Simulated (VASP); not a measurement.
A run of VASP 6.6.1:

The input INCAR:

```
SYSTEM = AlAs
  PREC = Accurate
  ENCUT = 400
  EDIFF = 1E-6
  ISMEAR = 0
  SIGMA = 0.05
  LREAL = .False.
  LASPH = .True.
  NELM = 120
  ALGO = Normal
  ISIF = 2
  LWAVE = .False.
  LCHARG = .False.
  LDIPOL = .True.
  IDIPOL = 3
  DIPOL = 0.5 0.5 0.366
  GGA = PE
  IVDW = 12
  NBANDS = 16
  GGA_COMPAT = .False.
  NELMDL = -8
```

The input KPOINTS:

```
regular mesh
0
Gamma
  9 9 1
  0 0 0
```

File POSCAR:

```
AlAs
1.0
    4.0381638403      0.0000000000      0.0000000000
   -2.0190819202      3.4971524703      0.0000000000
    0.0000000000      0.0000000000     18.4172772682
Al As
2 2
Direct
    0.3333333333      0.6666666667      0.2692384201
    0.7777777778      0.5555555556      0.4879807768
    0.6666666667      0.3333333333      0.2443357905
    0.4444444444      0.8888888889      0.4630781472
```

Potentials or basis: VASP PAW PBE potentials, release 64 (Al, As).

Run with:

```bash
$ cat potpaw_PBE.64/Al/POTCAR potpaw_PBE.64/As/POTCAR > POTCAR
$ mpirun -np 1 vasp_std > vasp.out
```

Hardware: 1 thread of Intel Xeon 8481C (shared host).

Q: How long does it take, and how much memory?

A: Run time: 2.5 min on 1 thread of Intel Xeon 8481C, on a shared host, peak memory 0.32 GiB. Counts: scf iterations 25, k points 25.
